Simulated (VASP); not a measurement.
Write the native input for VASP 6.6.1 that does the following.

| Property | Result |
| --- | --- |
| Task | single point |
| Functional | PBE |
| Potentials or basis | VASP PAW PBE potentials, release 64 (Hf_pv, O) |
| Cutoff | 520 eV |
| k mesh | 4 × 6 × 6 |
| Occupations | gaussian, width 0.02 eV |
| Spin | no spin polarisation |
| Dipole correction | no |
| Further INCAR settings | ALGO = Normal; EDIFF = 1e-06; NBANDS = 56 |

The structure of HfO2 lies in POSCAR:

```
HfO2
1.0
    5.2938031672      0.0000000000      0.0000000000
    0.0000000000      5.0692316819      0.0000000000
    0.0000000000      0.0000000000      5.1009636520
Hf O
4 8
Direct
    0.0326151828      0.2662882298      0.2399855788
    0.4673848172      0.2662882298      0.7399855788
    0.5326151828      0.7337117702      0.2399855788
    0.9673848172      0.7337117702      0.7399855788
    0.3653937024      0.0675957338      0.3831526608
    0.1346062976      0.0675957338      0.8831526608
    0.7291834423      0.4628124081      0.4898617604
    0.7708165577      0.4628124081      0.9898617604
    0.2708165577      0.5371875919      0.9898617604
    0.2291834423      0.5371875919      0.4898617604
    0.8653937024      0.9324042662      0.3831526608
    0.6346062976      0.9324042662      0.8831526608
```

The input as run:

INCAR

```
PREC = Accurate
ENCUT = 520
EDIFF = 1E-6
ISMEAR = 0
SIGMA = 0.02
LREAL = F
LASPH = T
NELM = 100
ALGO = Normal
ISIF = 2
LWAVE = F
LCHARG = F
GGA = PE
NBANDS = 56
```

KPOINTS

```
Automatic mesh
0
Gamma
  4 6 6
```

Potentials or basis: VASP PAW PBE potentials, release 64 (Hf_pv, O).

Launch:

```console
$ cat potpaw_PBE.64/Hf_pv/POTCAR potpaw_PBE.64/O/POTCAR > POTCAR
$ mpirun -np 1 vasp_std > vasp.out
```

Results of the run:

The pressure is -3.1 GPa. The largest force is 0.057 eV/Å and the band gap on the k mesh is 4.32 eV (least direct gap 4.57 eV).

Caveat: the cell stands under tension; spin-orbit coupling is left out, which moves the levels of the heavy elements.

Run time: 3.3 min on 1 thread of Intel(R) Xeon(R) 6975P-C (Granite Rapids) (shared host), peak memory 0.41 GiB.
